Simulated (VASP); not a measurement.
# MgAl14N16 (a cell with a defect) in VASP: single point with PBE

Aim: the single point of MgAl14N16 (a cell with a defect) with PBE.

Program: VASP 6.6.1. These are calculated values, not measurements. Logs are shortened: lines on timing, memory, paths and dates and some standing lists are left out, and cuts for length are marked.

## 1. The cell of the first run

The cell holds a defect, 31 atoms: a = 6.260 Å, b = 6.260 Å, c = 10.035 Å, α = 90.00°, β = 90.00°, γ = 120.00°.

## 2. Single point, PBE

Contents of INCAR:

```
SYSTEM = MgAl14N16
ALGO = Normal
EDIFF = 1E-6
ENCUT = 520
GGA = PE
GGA_COMPAT = .FALSE.
ISIF = 2
ISMEAR = -1
LASPH = .TRUE.
LCHARG = .FALSE.
LREAL = Auto
LWAVE = .FALSE.
NBANDS = 83
NELECT = 128.0
NELM = 120
PREC = Accurate
SIGMA = 0.01
```

Contents of KPOINTS:

```
k-points
0
G
  1 1 1
  0 0 0
```

Contents of POSCAR:

```
MgAl14N16
1.0
    6.2595139100      0.0000000600      0.0000000000
   -3.1297570100      5.4208980300      0.0000000000
    0.0000000000      0.0000000000     10.0348065900
Mg N Al
1 16 14
Direct
    0.3243917451      0.1765925083      0.2562092231
    0.3447725411      0.1562110142      0.4903751712
    0.1524512356      0.3485448316      0.1748350588
    0.3361186243      0.1648614261      0.9712433332
    0.1730407045      0.3279467682      0.7521155423
    0.3491001646      0.6870256475      0.4273669813
    0.1543099158      0.8204173859      0.1929987372
    0.3400552985      0.6829881247      0.9427284836
    0.1608403549      0.8180214728      0.6885363398
    0.8139902295      0.1518971481      0.4273700705
    0.6805663998      0.3466696752      0.1929995344
    0.8180101043      0.1609321825      0.9427294802
    0.6829662479      0.3401419744      0.6885300616
    0.8359109689      0.6650776181      0.4420169896
    0.6696192999      0.8313646438      0.1877372506
    0.8330288296      0.6679411658      0.9373478119
    0.6667144958      0.8342678528      0.6885705208
    0.3293518497      0.1716256191      0.6774730473
    0.1675723116      0.3334189243      0.9811645009
    0.3251663646      0.6629467960      0.2465650910
    0.1733920301      0.8193507727      0.4934989983
    0.3338388881      0.6659750765      0.7520808630
    0.1693876461      0.8400288964      1.0055107599
    0.8380478898      0.1758252866      0.2465669844
    0.6816418398      0.3275875970      0.4935033830
    0.8350124641      0.1671472042      0.7520820588
    0.6609550530      0.3315900706      1.0055100624
    0.8348959339      0.6660861226      0.2492270257
    0.6642510969      0.8367477003      0.4876278338
    0.8347699090      0.6662152525      0.7462457729
    0.6660394919      0.8349470761      0.9997160294
```

Potentials or basis: VASP PAW PBE potentials, release 64 (Mg, N, Al).

Launch:

```sh
cat potpaw_PBE.64/Mg/POTCAR potpaw_PBE.64/N/POTCAR potpaw_PBE.64/Al/POTCAR > POTCAR
mpirun -np 1 vasp_gam > vasp.out
```

OUTCAR:

```text
SYSTEM = MgAl14N16
   EDIFF = 1E-6
   ENCUT = 520
   GGA = PE
   ISIF = 2
   ISMEAR = -1
   LASPH = .TRUE.
   LREAL = Auto
   NELECT = 128.0
   NELM = 120
   PREC = Accurate

 ion  position               nearest neighbor table
   1  0.324  0.177  0.256-  11 2.03   7 2.03   3 2.04   2 2.36  24 3.04  20 3.04  21 3.07  25 3.07
                            23 3.11  27 3.11  28 3.13  28 3.13  20 3.22  24 3.22  19 3.24
   2  0.345  0.156  0.490-  21 1.83  25 1.83  18 1.88   1 2.36
   3  0.152  0.349  0.175-  20 1.85  24 1.85  19 1.95   1 2.04
   4  0.336  0.165  0.971-  23 1.79  27 1.79  19 1.83
   5  0.173  0.328  0.752-  26 1.83  22 1.83  18 1.85  19 2.30
   6  0.349  0.687  0.427-  21 1.80  29 1.81  20 1.82
   7  0.154  0.820  0.193-  28 1.82  20 1.86  23 1.88   1 2.03
   8  0.340  0.683  0.943-  31 1.86  23 1.89  22 1.92  19 1.93
   9  0.161  0.818  0.689-  30 1.86  22 1.88  18 1.92  21 1.96
  10  0.814  0.152  0.427-  25 1.80  29 1.81  24 1.82
  11  0.681  0.347  0.193-  28 1.82  24 1.86  27 1.88   1 2.03
  12  0.818  0.161  0.943-  31 1.86  27 1.89  26 1.92  19 1.93
  13  0.683  0.340  0.689-  30 1.86  26 1.88  18 1.92  25 1.96
  14  0.836  0.665  0.442-  21 1.90  25 1.90  29 1.92  28 1.93
  15  0.670  0.831  0.188-  31 1.89  28 1.90  20 1.96  24 1.96
  16  0.833  0.668  0.937-  31 1.92  30 1.92  27 1.95  23 1.95
  17  0.667  0.834  0.689-  30 1.91  22 1.91  26 1.91  29 2.02
  18  0.329  0.172  0.677-   5 1.85   2 1.88   9 1.92  13 1.92  21 2.66  25 2.66  26 3.17  22 3.17
                            30 3.21  30 3.21  22 3.27  26 3.27
  19  0.168  0.333  0.981-   4 1.83  12 1.93   8 1.93   3 1.95   5 2.30  22 2.92  26 2.92  27 3.10
                            23 3.10  31 3.14  31 3.14  23 3.17  27 3.17  20 3.21  24 3.21   1 3.24
  20  0.325  0.663  0.247-   6 1.82   3 1.85   7 1.86  15 1.96  21 2.99  23 3.02  29 3.04   1 3.04
                            24 3.05  28 3.08  31 3.09  28 3.18  19 3.21  24 3.21   1 3.22
  21  0.173  0.819  0.493-   6 1.80   2 1.83  14 1.90   9 1.96  18 2.66  20 2.99  29 3.02  28 3.06
                             1 3.07  25 3.08  22 3.10  30 3.13  25 3.18  29 3.24
  22  0.334  0.666  0.752-   5 1.83   9 1.88  17 1.91   8 1.92  19 2.92  31 3.07  21 3.10  26 3.12
                            30 3.13  30 3.14  23 3.14  26 3.14  18 3.17  29 3.20  18 3.27
  23  0.169  0.840  0.006-   4 1.79   7 1.88   8 1.89  16 1.95  20 3.02  28 3.04  27 3.08  19 3.10
                             1 3.11  31 3.13  31 3.14  22 3.14  30 3.17  19 3.17  27 3.18
  24  0.838  0.176  0.247-  10 1.82   3 1.85  11 1.86  15 1.96  25 2.99  27 3.02  29 3.04   1 3.04
                            20 3.05  28 3.08  31 3.09  28 3.18  19 3.21  20 3.21   1 3.22
  25  0.682  0.328  0.494-  10 1.80   2 1.83  14 1.90  13 1.96  18 2.66  24 2.99  29 3.02  28 3.06
                             1 3.07  21 3.08  26 3.10  30 3.13  21 3.18  29 3.24
  26  0.835  0.167  0.752-   5 1.83  13 1.88  17 1.91  12 1.92  19 2.92  31 3.07  25 3.10  22 3.12
                            30 3.13  30 3.14  27 3.14  22 3.14  18 3.17  29 3.20  18 3.27
  27  0.661  0.332  0.006-   4 1.79  11 1.88  12 1.89  16 1.95  24 3.02  28 3.04  23 3.08  19 3.10
                             1 3.11  31 3.13  31 3.14  26 3.14  30 3.17  19 3.17  23 3.18
  28  0.835  0.666  0.249-   7 1.82  11 1.82  15 1.90  14 1.93  29 3.02  23 3.04  27 3.04  21 3.06
                            25 3.06  24 3.08  20 3.08  31 3.10   1 3.13   1 3.13  20 3.18  24 3.18
  29  0.664  0.837  0.488-  10 1.81   6 1.81  14 1.92  17 2.02  25 3.02  21 3.02  28 3.02  24 3.04
                            20 3.04  30 3.19  26 3.20  22 3.20  21 3.24  25 3.24
  30  0.835  0.666  0.746-   9 1.86  13 1.86  17 1.91  16 1.92  22 3.13  26 3.13  25 3.13  21 3.13
                            31 3.13  26 3.14  22 3.14  23 3.17  27 3.17  29 3.19  18 3.21  18 3.21
  31  0.666  0.835  1.000-  12 1.86   8 1.86  15 1.89  16 1.92  26 3.07  22 3.07  20 3.09  24 3.09
                            28 3.10  27 3.13  23 3.13  30 3.13  19 3.14  19 3.14  23 3.14  27 3.14

  LATTYP: Found a hexagonal cell.
 ALAT       =     6.2595139100
 C/A-ratio  =     1.6031287308

  Lattice vectors:

 A1 = (   6.2595139100,   0.0000000600,   0.0000000000)
 A2 = (  -3.1297570100,   5.4208980300,   0.0000000000)
 A3 = (   0.0000000000,   0.0000000000,  10.0348065900)

Analysis of symmetry for initial positions (statically):
=====================================================================
 Subroutine PRICEL returns:
 Original cell was already a primitive cell.

 Routine SETGRP: Setting up the symmetry group for a
 hexagonal supercell.

 Subroutine GETGRP returns: Found  1 space group operations
 (whereof  1 operations were pure point group operations)
 out of a pool of 24 trial point group operations.

The static configuration has the point symmetry C_1 .

Analysis of symmetry for dynamics (positions and initial velocities):
=====================================================================
 Subroutine PRICEL returns:
 Original cell was already a primitive cell.

 Routine SETGRP: Setting up the symmetry group for a
[... 101 lines left out ...]
 Generating k-lattice:

  Cartesian coordinates                     Fractional coordinates (reciprocal lattice)
     0.159756813  0.092235641  0.000000000     1.000000000  0.000000000  0.000000000
    -0.000000002  0.184471279  0.000000000     0.000000000  1.000000000  0.000000000
     0.000000000  0.000000000  0.099653141     0.000000000  0.000000000  1.000000000

  Length of vectors
     0.184471279  0.184471279  0.099653141

  Shift w.r.t. Gamma in fractional coordinates (k-lattice)
     0.000000000  0.000000000  0.000000000

 Subroutine IBZKPT returns following result:
 ===========================================

 Found      1 irreducible k-points:

 Following reciprocal coordinates:
            Coordinates               Weight
  0.000000  0.000000  0.000000      1.000000
   k-points           NKPTS =      1   k-points in BZ     NKDIM =      1   number of bands    NBANDS=     83
   number of dos      NEDOS =    301   number of ions     NIONS =     31
   total plane-waves  NPLWV = 184320
   dimension x,y,z NGX =    48 NGY =   48 NGZ =   80
   dimension x,y,z NGXF=    96 NGYF=   96 NGZF=  160
   ions per type =               1  16  14
   NGX,Y,Z   is equivalent  to a cutoff of  12.75, 12.75, 13.25 a.u.
   NGXF,Y,Z  is equivalent  to a cutoff of  25.50, 25.50, 26.51 a.u.
 SYSTEM =  MgAl14N16
   PREC   = accura    normal or accurate (medium, high low for compatibility)
   ISTART =      0    job   : 0-new  1-cont  2-samecut
   ICHARG =      2    charge: 1-file 2-atom 10-const
   ISPIN  =      1    spin polarized calculation?
   LNONCOLLINEAR =      F non collinear calculations
   LSORBIT =      F    spin-orbit coupling
   LASPH  =      T    aspherical Exc in radial PAW
   ENCUT  =  520.0 eV  38.22 Ry    6.18 a.u.  11.64 11.64 18.66*2*pi/ulx,y,z
   NELM   =    120;   NELMIN=  2; NELMDL= -5     # of ELM steps
   EDIFF  = 0.1E-05   stopping-criterion for ELM
   LREAL  =      T    real-space projection
   EDIFFG = 0.1E-04   stopping-criterion for IOM
   NSW    =      0    number of steps for IOM
   IBRION =     -1    ionic relax: 0-MD 1-quasi-New 2-CG
   NFREE  =      0    steps in history (QN), initial steepest desc. (CG)
   ISIF   =      2    stress and relaxation
   ISYM   =      2    0-nonsym 1-usesym 2-fastsym
   POTIM  = 0.5000    time-step for ionic-motion
   TEBEG  =    0.0;   TEEND  =   0.0 temperature during run
   PSTRESS=    0.0 pullay stress
   NELECT =     128.0000    total number of electrons
   NUPDOWN=      -1.0000    fix difference up-down
   EMIN   =  10.00;   EMAX   =-10.00  energy-range for DOS
   EFERMI =   0.00;   METHOD = LEGACY
   ISMEAR =    -1;   SIGMA  =   0.01  broadening in eV -4-tet -1-fermi 0-gaus
   EFERMI_NEDOS =   21; number of points for ismear=-14 and -15
   IALGO  =     38    algorithm
   IMIX   =      4    mixing-type and parameters
     AMIX     =   0.40;   BMIX     =  1.00
     AMIX_MAG =   1.60;   BMIX_MAG =  1.00
  volume/ion in A,a.u.               =      10.98        74.12
  Fermi-wavevector in a.u.,A,eV,Ry     =   1.181511  2.232733 18.993310  1.395969
  Thomas-Fermi vector in A             =   2.317783
   LORBIT       =      0    0 simple, 1 ext, 2 COOP (PROOUT), +10 PAW based schemes
   GGA     = PE    functional components
   LHFCALC =     F    Hartree Fock is set to
   AEXX    =    0.0000 exact exchange contribution
   IVDW    =     0    specifies the selected vdW correction
   LEPSILON=     F    determine dielectric tensor
   LRPA    =     F    only Hartree local field effects (RPA)
 non-spin polarized calculation
  energy-cutoff  :      520.00
  volume of cell :      340.50
 maximum number of plane-waves:      4582
 NGX is ok and might be reduce to    48
   NGX = 23   NGY = 23   NGZ = 37

 number of electron     128.0000003 magnetization

 Free energy of the ion-electron system (eV)
  ---------------------------------------------------
  ext. energy  EPLUGINS =         0.00000000
  ---------------------------------------------------
  free energy    TOTEN  =      -187.45473067 eV

  energy without entropy =     -187.45473067  energy(sigma->0) =     -187.45473067

 E-fermi :   7.2359     XC(G=0): -10.6961

 val. band max:        6.9867630063   @ k =   0.0000   0.0000   0.0000
 cond. band min:       9.4447033231   @ k =   0.0000   0.0000   0.0000
 fundamental gap:      2.4579403167
 Fermi energy:         7.2358547477

 k-point     1 :       0.0000    0.0000    0.0000
  band No.  band energies     occupation
      1      -9.8776      2.00000
      2      -9.0180      2.00000
      3      -8.7243      2.00000
      4      -8.0571      2.00000
      5      -8.0362      2.00000
      6      -7.9780      2.00000
[... 68 lines left out ...]
     75      11.6165      0.00000
     76      11.6183      0.00000
 [bands above 76 left out]

------------------------ aborting loop because EDIFF is reached ----------------------------------------

  FORCE on cell =-STRESS in cart. coord.  units (eV):
  Direction    XX          YY          ZZ          XY          YZ          ZX
  --------------------------------------------------------------------------------------
  -------------------------------------------------------------------------------------
  Total       58.3023698     61.2313666     31.3011663      2.5296146     -0.7662757      1.3272904
  in kB      274.3316619    288.1135468    147.2821945     11.9026616     -3.6055769      6.2453340
  external PRESSURE =     236.5758011 kB  Pullay stress =       0.0000000 kB

 VOLUME and BASIS-vectors are now :
 -----------------------------------------------------------------------------
  energy-cutoff  :      520.00
  volume of cell :      340.50
      direct lattice vectors                 reciprocal lattice vectors
     6.259513910  0.000000060  0.000000000     0.159756813  0.092235641  0.000000000
    -3.129757010  5.420898030  0.000000000    -0.000000002  0.184471279  0.000000000
     0.000000000  0.000000000 10.034806590     0.000000000  0.000000000  0.099653141

 POSITION                                       TOTAL-FORCE (eV/Angst)
 -----------------------------------------------------------------------------------
      1.47784      0.95729      2.57101         0.001390     -0.000038      0.003078
      1.66921      0.84680      4.92082        -0.006381      0.004074     -0.007684
     -0.13659      1.88943      1.75444        -0.015190      0.008352     -0.007521
      1.58796      0.89370      9.74624         0.000607     -0.000142     -0.008772
      0.05676      1.77777      7.54733         0.010220     -0.005781     -0.021693
      0.03497      3.72430      4.28855        -0.003338      0.003647      0.012386
[... 23 lines left out ...]
      3.14016      3.61148      7.48843         0.005309     -0.002640     -0.010960
      1.55590      4.52616     10.03196        -0.001793     -0.000463      0.002497
 -----------------------------------------------------------------------------------
    total drift:                               -0.000681      0.005537      0.005302

  FREE ENERGIE OF THE ION-ELECTRON SYSTEM (eV)
  ---------------------------------------------------
  free  energy   TOTEN  =      -187.4547306668 eV

  energy  without entropy=     -187.4547306668  energy(sigma->0) =     -187.45473067
```

Wall time 46 s (1 thread of Intel Xeon 8481C, shared host); peak memory 0.42 GiB.

What came out:

| Property | Result |
| --- | --- |
| Free energy | -187.4547 eV |
| Largest force | 0.025 eV/Å |

Forces in eV/Å, atoms in the order of the input:
```
Mg   0.001  0.000  0.003
N   -0.006  0.004 -0.008
N   -0.015  0.008 -0.008
N    0.001  0.000 -0.009
N    0.010 -0.006 -0.022
N   -0.003  0.004  0.012
N    0.005 -0.003  0.006
N   -0.004 -0.001  0.003
N    0.009 -0.003  0.002
N   -0.006  0.001  0.012
N    0.005 -0.003  0.006
N   -0.003  0.004  0.003
N    0.007 -0.007  0.003
N   -0.001  0.000  0.014
N    0.002 -0.001 -0.003
N    0.004 -0.002  0.011
N   -0.005  0.003 -0.003
Al  -0.009  0.005  0.004
Al   0.000  0.001 -0.002
Al   0.001 -0.006 -0.005
Al  -0.011 -0.009 -0.004
Al   0.004  0.010 -0.005
Al   0.003 -0.005 -0.004
Al   0.006  0.005 -0.007
Al   0.000  0.013 -0.004
Al  -0.005 -0.007 -0.004
Al   0.005 -0.001 -0.004
Al  -0.008  0.005  0.011
Al   0.010 -0.007  0.006
Al   0.005 -0.003 -0.011
Al  -0.002  0.000  0.002
```

Caveat: the k points lie up to 1.16 Å⁻¹ apart, too coarse for converged energies, forces and pressures; the cell carries a net charge on a neutralising background, which shifts energy and pressure; the cell is charged against a uniform background, so pressure and absolute levels hang on convention.
